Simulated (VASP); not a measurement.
**AlN: single point with r2SCAN**

System: AlN, a slab with vacuum.

```
CELL_PARAMETERS angstrom
2.91000 0.00000 0.00000
-1.45500 2.52013 0.00000
0.00000 0.00000 28.00000
ATOMIC_POSITIONS crystal
Al 0.33333 0.66667 0.50000
N 0.66667 0.33333 0.50000
```

```json
{"Program": "VASP 6.6.1", "Task": "single point", "Functional": "r2SCAN", "Potentials or basis": "VASP PAW PBE potentials, release 64 (Al, N)", "Cutoff": "580 eV", "k mesh": "9 × 9 × 1", "Occupations": "gaussian, width 0.02 eV", "Spin": "no spin polarisation"}
```

```yaml
Band_gap_on_the_k_mesh: 3.88 eV (least direct gap 4.31 eV)
```

Levels at points of the mesh, in eV from the valence-band top:
| k point | band 1 | band 2 | band 3 | band 4 | band 5 | band 6 | band 7 | band 8 | band 9 |
| --- | --- | --- | --- | --- | --- | --- | --- | --- | --- |
| (0.00, 0.00, 0.00) | -15.02 | -2.73 | -0.43 | -0.43 | 3.88 | 5.49 | 5.66 | 6.08 | 6.18 |

Run time: 2.9 min on 1 thread of Intel(R) Xeon(R) Processor (Emerald Rapids) (shared host), peak memory 0.4 GiB.
